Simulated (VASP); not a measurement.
# RbVS3 (Pm-3m) in VASP: further runs

RbVS3 is run at these levels: PBE; tasks: single point, relaxation of cell and atoms.

Program: VASP 6.6.1. These are calculated values, not measurements. Logs are shortened: lines on timing, memory, paths and dates and some standing lists are left out, and cuts for length are marked.

## 1. The cell of the first run

It takes space group Pm-3m (No. 221, cubic). Conventional cell: a = 4.721 Å, b = 4.721 Å, c = 4.721 Å, α = 90.00°, β = 90.00°, γ = 90.00°. Rb (site symmetry m-3m) has 12 S at 3.34 Å and 8 V at 4.09 Å within 4.4 Å. V (site symmetry m-3m) has 6 S at 2.36 Å within 3.1 Å. Within 3.1 Å of S (site symmetry 4/mmm) lie 2 V at 2.36 Å.

## 2. Single point, PBE

Input file INCAR:

```
SYSTEM = RbVS3
ALGO = Normal ; EDIFF = 1E-7
ENCUT = 520 ; GGA = PE
ISIF = 2 ; ISMEAR = 0
LASPH = .True. ; LCHARG = .False.
LREAL = .False. ; LWAVE = .False.
NBANDS = 28 ; NELM = 100
PREC = Accurate ; SIGMA = 0.1
```

Input file KPOINTS:

```
k-points
0
Gamma
  8 8 8
  0 0 0
```

Input file POSCAR:

```
RbVS3
1.0
    4.7212092289      0.0000000000      0.0000000000
    0.0000000000      4.7212092289      0.0000000000
    0.0000000000      0.0000000000      4.7212092289
Rb V S
1 1 3
Direct
    0.5000000000      0.5000000000      0.5000000000
    0.0000000000      0.0000000000      0.0000000000
    0.5000000000      0.0000000000      0.0000000000
    0.0000000000      0.5000000000      0.0000000000
    0.0000000000      0.0000000000      0.5000000000
```

Potentials or basis: VASP PAW PBE potentials, release 64 (Rb_sv, V_sv, S).

Command:

```console
$ cat potpaw_PBE.64/Rb_sv/POTCAR potpaw_PBE.64/V_sv/POTCAR potpaw_PBE.64/S/POTCAR > POTCAR
$ mpirun -np 1 vasp_std > vasp.out
```

OUTCAR:

```text
SYSTEM = RbVS3
   EDIFF = 1E-7
   ENCUT = 520
   GGA = PE
   ISIF = 2
   ISMEAR = 0
   LASPH = .True.
   LREAL = .False.
   NELM = 100
   PREC = Accurate

 ion  position               nearest neighbor table
   1  0.500  0.500  0.500-   3 3.34   4 3.34   5 3.34   3 3.34   4 3.34   3 3.34   5 3.34   3 3.34
                             4 3.34   5 3.34   4 3.34   5 3.34   2 4.09   2 4.09   2 4.09   2 4.09
   2  0.000  0.000  0.000-   3 2.36   4 2.36   5 2.36   5 2.36   4 2.36   3 2.36   1 4.09   1 4.09
                             1 4.09   1 4.09   1 4.09   1 4.09   1 4.09   1 4.09
   3  0.500  0.000  0.000-   2 2.36   2 2.36   1 3.34   1 3.34   1 3.34   1 3.34
   4  0.000  0.500  0.000-   2 2.36   2 2.36   1 3.34   1 3.34   1 3.34   1 3.34
   5  0.000  0.000  0.500-   2 2.36   2 2.36   1 3.34   1 3.34   1 3.34   1 3.34

  LATTYP: Found a simple cubic cell.
 ALAT       =     4.7212092289

  Lattice vectors:

 A1 = (   4.7212092289,   0.0000000000,   0.0000000000)
 A2 = (   0.0000000000,   4.7212092289,   0.0000000000)
 A3 = (   0.0000000000,   0.0000000000,   4.7212092289)

Analysis of symmetry for initial positions (statically):
=====================================================================
 Subroutine PRICEL returns:
 Original cell was already a primitive cell.

 Routine SETGRP: Setting up the symmetry group for a
 simple cubic supercell.

 Subroutine GETGRP returns: Found 48 space group operations
 (whereof 48 operations were pure point group operations)
 out of a pool of 48 trial point group operations.

The static configuration has the point symmetry O_h .

Analysis of symmetry for dynamics (positions and initial velocities):
=====================================================================
 Subroutine PRICEL returns:
 Original cell was already a primitive cell.

 Routine SETGRP: Setting up the symmetry group for a
 simple cubic supercell.

 Subroutine GETGRP returns: Found 48 space group operations
 (whereof 48 operations were pure point group operations)
 out of a pool of 48 trial point group operations.

The dynamic configuration has the point symmetry O_h .

 Subroutine INISYM returns: Found 48 space group operations
 (whereof 48 operations are pure point group operations),
 and found     1 'primitive' translations

----------------------------------------------------------------------------------------

                                     Primitive cell

  volume of cell :     105.2349

  direct lattice vectors                    reciprocal lattice vectors
     4.721209229  0.000000000  0.000000000     0.211810143  0.000000000  0.000000000
     0.000000000  4.721209229  0.000000000     0.000000000  0.211810143  0.000000000
     0.000000000  0.000000000  4.721209229     0.000000000  0.000000000  0.211810143

  length of vectors
     4.721209229  4.721209229  4.721209229     0.211810143  0.211810143  0.211810143

  position of ions in fractional coordinates (direct lattice)
     0.500000000  0.500000000  0.500000000
     0.000000000  0.000000000  0.000000000
     0.500000000  0.000000000  0.000000000
     0.000000000  0.500000000  0.000000000
     0.000000000  0.000000000  0.500000000

  ion indices of the primitive-cell ions
   primitive index   ion index
                 1           1
                 2           2
                 3           3
                 4           4
                 5           5

----------------------------------------------------------------------------------------

 KPOINTS: k-points

Automatic generation of k-mesh.
 Grid dimensions read from file:
 generate k-points for:    8    8    8

 Generating k-lattice:

  Cartesian coordinates                     Fractional coordinates (reciprocal lattice)
     0.026476268  0.000000000  0.000000000     0.125000000  0.000000000  0.000000000
     0.000000000  0.026476268  0.000000000     0.000000000  0.125000000  0.000000000
     0.000000000  0.000000000  0.026476268     0.000000000  0.000000000  0.125000000

  Length of vectors
     0.026476268  0.026476268  0.026476268

  Shift w.r.t. Gamma in fractional coordinates (k-lattice)
     0.000000000  0.000000000  0.000000000

 Subroutine IBZKPT returns following result:
 ===========================================

 Found     35 irreducible k-points:

 Following reciprocal coordinates:
            Coordinates               Weight
  0.000000  0.000000  0.000000      1.000000
  0.125000  0.000000  0.000000      6.000000
  0.250000  0.000000  0.000000      6.000000
  0.375000  0.000000  0.000000      6.000000
  0.500000  0.000000  0.000000      3.000000
  0.125000  0.125000  0.000000     12.000000
[... 16 lines left out ...]
  0.375000  0.375000  0.125000     24.000000
  0.500000  0.375000  0.125000     24.000000
 [... further k-points ...]
   k-points           NKPTS =     35   k-points in BZ     NKDIM =     35   number of bands    NBANDS=     28
   number of dos      NEDOS =    301   number of ions     NIONS =      5
   total plane-waves  NPLWV =  46656
   dimension x,y,z NGX =    36 NGY =   36 NGZ =   36
   dimension x,y,z NGXF=    72 NGYF=   72 NGZF=   72
   ions per type =               1   1   3
   NGX,Y,Z   is equivalent  to a cutoff of  12.68, 12.68, 12.68 a.u.
   NGXF,Y,Z  is equivalent  to a cutoff of  25.35, 25.35, 25.35 a.u.
 SYSTEM =  RbVS3
   PREC   = accura    normal or accurate (medium, high low for compatibility)
   ISTART =      0    job   : 0-new  1-cont  2-samecut
   ICHARG =      2    charge: 1-file 2-atom 10-const
   ISPIN  =      1    spin polarized calculation?
   LNONCOLLINEAR =      F non collinear calculations
   LSORBIT =      F    spin-orbit coupling
   LASPH  =      T    aspherical Exc in radial PAW
   ENCUT  =  520.0 eV  38.22 Ry    6.18 a.u.   8.78  8.78  8.78*2*pi/ulx,y,z
   NELM   =    100;   NELMIN=  2; NELMDL= -5     # of ELM steps
   EDIFF  = 0.1E-06   stopping-criterion for ELM
   LREAL  =      F    real-space projection
   EDIFFG = 0.1E-05   stopping-criterion for IOM
   NSW    =      0    number of steps for IOM
   IBRION =     -1    ionic relax: 0-MD 1-quasi-New 2-CG
   NFREE  =      0    steps in history (QN), initial steepest desc. (CG)
   ISIF   =      2    stress and relaxation
   ISYM   =      2    0-nonsym 1-usesym 2-fastsym
   POTIM  = 0.5000    time-step for ionic-motion
   TEBEG  =    0.0;   TEEND  =   0.0 temperature during run
   PSTRESS=    0.0 pullay stress
   NELECT =      40.0000    total number of electrons
   NUPDOWN=      -1.0000    fix difference up-down
   EMIN   =  10.00;   EMAX   =-10.00  energy-range for DOS
   EFERMI =   0.00;   METHOD = LEGACY
   ISMEAR =     0;   SIGMA  =   0.10  broadening in eV -4-tet -1-fermi 0-gaus
   EFERMI_NEDOS =   21; number of points for ismear=-14 and -15
   IALGO  =     38    algorithm
   IMIX   =      4    mixing-type and parameters
     AMIX     =   0.40;   BMIX     =  1.00
     AMIX_MAG =   1.60;   BMIX_MAG =  1.00
  volume/ion in A,a.u.               =      21.05       142.03
  Fermi-wavevector in a.u.,A,eV,Ry     =   1.185882  2.240993 19.134102  1.406317
  Thomas-Fermi vector in A             =   2.322067
   LORBIT       =      0    0 simple, 1 ext, 2 COOP (PROOUT), +10 PAW based schemes
   GGA     = PE    functional components
   LHFCALC =     F    Hartree Fock is set to
   AEXX    =    0.0000 exact exchange contribution
   IVDW    =     0    specifies the selected vdW correction
   LEPSILON=     F    determine dielectric tensor
   LRPA    =     F    only Hartree local field effects (RPA)
 non-spin polarized calculation
 Gauss-broadening in eV      SIGMA  =   0.10
  energy-cutoff  :      520.00
  volume of cell :      105.23
 maximum number of plane-waves:      2897
 NGX is ok and might be reduce to    36
   NGX = 17   NGY = 17   NGZ = 17

 number of electron      40.0000025 magnetization

 Free energy of the ion-electron system (eV)
  ---------------------------------------------------
  ext. energy  EPLUGINS =         0.00000000
  ---------------------------------------------------
  free energy    TOTEN  =       -25.73807569 eV

  energy without entropy =      -25.70927875  energy(sigma->0) =      -25.72367722

 E-fermi :   3.9629     XC(G=0):  -9.7927

 val. band max:        3.9557382561   @ k =   0.1250   0.1250   0.1250
 cond. band min:       3.9687273069   @ k =   0.1250   0.1250   0.1250
 fundamental gap:      0.0129890508
 Fermi energy:         3.9629255668

 k-point     1 :       0.0000    0.0000    0.0000
  band No.  band energies     occupation
      1     -61.2806      2.00000
      2     -35.0943      2.00000
      3     -35.0943      2.00000
      4     -35.0943      2.00000
      5     -21.5365      2.00000
      6      -9.3873      2.00000
[... 20 lines left out ...]
     27       8.9201      0.00000
     28       8.9201      0.00000

 k-point     2 :       0.1250    0.0000    0.0000
  band No.  band energies     occupation
      1     -61.2806      2.00000
      2     -35.0946      2.00000
      3     -35.0942      2.00000
      4     -35.0942      2.00000
      5     -21.5355      2.00000
      6      -9.3496      2.00000
[... 20 lines left out ...]
     27       9.1129      0.00000
     28       9.2166      0.00000

 k-point     3 :       0.2500    0.0000    0.0000
  band No.  band energies     occupation
      1     -61.2806      2.00000
      2     -35.0955      2.00000
      3     -35.0942      2.00000
      4     -35.0942      2.00000
      5     -21.5332      2.00000
      6      -9.2543      2.00000
[... 20 lines left out ...]
     27       9.6522      0.00000
     28       9.9851      0.00000

 k-point     4 :       0.3750    0.0000    0.0000
  band No.  band energies     occupation
      1     -61.2806      2.00000
      2     -35.0964      2.00000
      3     -35.0942      2.00000
      4     -35.0942      2.00000
      5     -21.5309      2.00000
      6      -9.1515      2.00000
[... 20 lines left out ...]
     27      10.4813      0.00000
     28      10.7416      0.00000

 k-point     5 :       0.5000    0.0000    0.0000
  band No.  band energies     occupation
      1     -61.2806      2.00000
      2     -35.0968      2.00000
      3     -35.0942      2.00000
      4     -35.0942      2.00000
      5     -21.5299      2.00000
      6      -9.1061      2.00000
[... 20 lines left out ...]
     27      10.8226      0.00000
     28      10.9573      0.00000

 k-point     6 :       0.1250    0.1250    0.0000
  band No.  band energies     occupation
      1     -61.2806      2.00000
      2     -35.0946      2.00000
      3     -35.0946      2.00000
      4     -35.0942      2.00000
      5     -21.5346      2.00000
      6      -9.3093      2.00000
[... 463 lines left out ...]
      5     -21.5273      2.00000
      6      -8.8735      2.00000
[... 20 lines left out ...]
     27      10.9332      0.00000
     28      11.1902      0.00000

 k-point    22 :       0.5000    0.2500    0.1250
  band No.  band energies     occupation
      1     -61.2805      2.00000
      2     -35.0968      2.00000
      3     -35.0955      2.00000
      4     -35.0945      2.00000
      5     -21.5264      2.00000
      6      -8.7959      2.00000
[... 20 lines left out ...]
     27      11.3734      0.00000
     28      11.5262      0.00000

 k-point    23 :       0.3750    0.3750    0.1250
  band No.  band energies     occupation
      1     -61.2805      2.00000
      2     -35.0964      2.00000
      3     -35.0964      2.00000
      4     -35.0945      2.00000
      5     -21.5253      2.00000
      6      -8.6616      2.00000
[... 20 lines left out ...]
     27      11.2979      0.00000
     28      11.7915      0.00000

 k-point    24 :       0.5000    0.3750    0.1250
  band No.  band energies     occupation
      1     -61.2805      2.00000
      2     -35.0967      2.00000
      3     -35.0964      2.00000
      4     -35.0945      2.00000
      5     -21.5244      2.00000
      6      -8.5340      2.00000
[... 20 lines left out ...]
     27      11.4797      0.00000
     28      11.6513      0.00000

 [... further k-points ...]
[... 5 lines left out ...]
  --------------------------------------------------------------------------------------
  -------------------------------------------------------------------------------------
  Total        0.0207759      0.0207759      0.0207759      0.0000000     -0.0000000      0.0000000
  in kB        0.3163086      0.3163086      0.3163086      0.0000000     -0.0000000      0.0000000
  external PRESSURE =       0.3163086 kB  Pullay stress =       0.0000000 kB

 VOLUME and BASIS-vectors are now :
 -----------------------------------------------------------------------------
  energy-cutoff  :      520.00
  volume of cell :      105.23
      direct lattice vectors                 reciprocal lattice vectors
     4.721209229  0.000000000  0.000000000     0.211810143  0.000000000  0.000000000
     0.000000000  4.721209229  0.000000000     0.000000000  0.211810143  0.000000000
     0.000000000  0.000000000  4.721209229     0.000000000  0.000000000  0.211810143

 POSITION                                       TOTAL-FORCE (eV/Angst)
 -----------------------------------------------------------------------------------
      2.36060      2.36060      2.36060         0.000000      0.000000      0.000000
      0.00000      0.00000      0.00000         0.000000      0.000000      0.000000
      2.36060      0.00000      0.00000         0.000000      0.000000      0.000000
      0.00000      2.36060      0.00000         0.000000      0.000000      0.000000
      0.00000      0.00000      2.36060         0.000000      0.000000      0.000000
 -----------------------------------------------------------------------------------
    total drift:                                0.000000      0.000000     -0.000000

  FREE ENERGIE OF THE ION-ELECTRON SYSTEM (eV)
  ---------------------------------------------------
  free  energy   TOTEN  =       -25.7380756932 eV

  energy  without entropy=      -25.7092787526  energy(sigma->0) =      -25.72367722
```

Wall time 50 s (1 thread of Intel Xeon 6975P-C (Granite Rapids), shared host); peak memory 0.26 GiB.

Results:

- Free energy: -25.7381 eV
- Pressure: 0.0 GPa
- Band gap on the k mesh: zero (band 20 reaches 4.29 eV, above the bottom of band 21 at 3.32 eV)

Caveat: the run has no spin polarisation.

(Continued in part 2 of 3.)
